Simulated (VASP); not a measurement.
Here is a VASP 6.6.1 calculation.

File INCAR:

```
SYSTEM = BiIr
  ALGO = Normal
  EDIFF = 1E-8
  ENCUT = 520
  GGA = PE
  ISIF = 2
  ISMEAR = -1
  LASPH = .TRUE.
  LCHARG = .FALSE.
  LEFG = .TRUE.
  LREAL = .FALSE.
  LWAVE = .FALSE.
  NBANDS = 19
  NELM = 80
  PREC = Accurate
  SIGMA = 0.03
```

File KPOINTS:

```
k-points
0
G
  11 11 11
  0 0 0
```

Contents of POSCAR:

```
BiIr
1.0
    0.0000000000      3.0671228048      3.0671228048
    3.0671228048      0.0000000000      3.0671228048
    3.0671228048      3.0671228048      0.0000000000
Ir Bi
1 1
Direct
    0.0000000000      0.0000000000      0.0000000000
    0.2500000000      0.2500000000      0.2500000000
```

Potentials or basis: VASP PAW PBE potentials, release 64 (Ir, Bi_d).

Launch:

```bash
$ cat potpaw_PBE.64/Ir/POTCAR potpaw_PBE.64/Bi_d/POTCAR > POTCAR
$ mpirun -np 1 vasp_std > vasp.out
```

(1) Estimate the pressure.

(2) What does it give for the band gap on the k mesh?

Answers

(1) 0.1 GPa.

(2) zero (bands 12 and 13 overlap by 2.86 eV).

Caveat: spin-orbit coupling is left out, which moves the levels of the heavy elements.

Time and hardware: the VASP run behind this (2 atoms in its input) needed 29 s of wall time on one MPI rank of Intel Xeon 8481C. The host was shared with other jobs, which can slow a run.
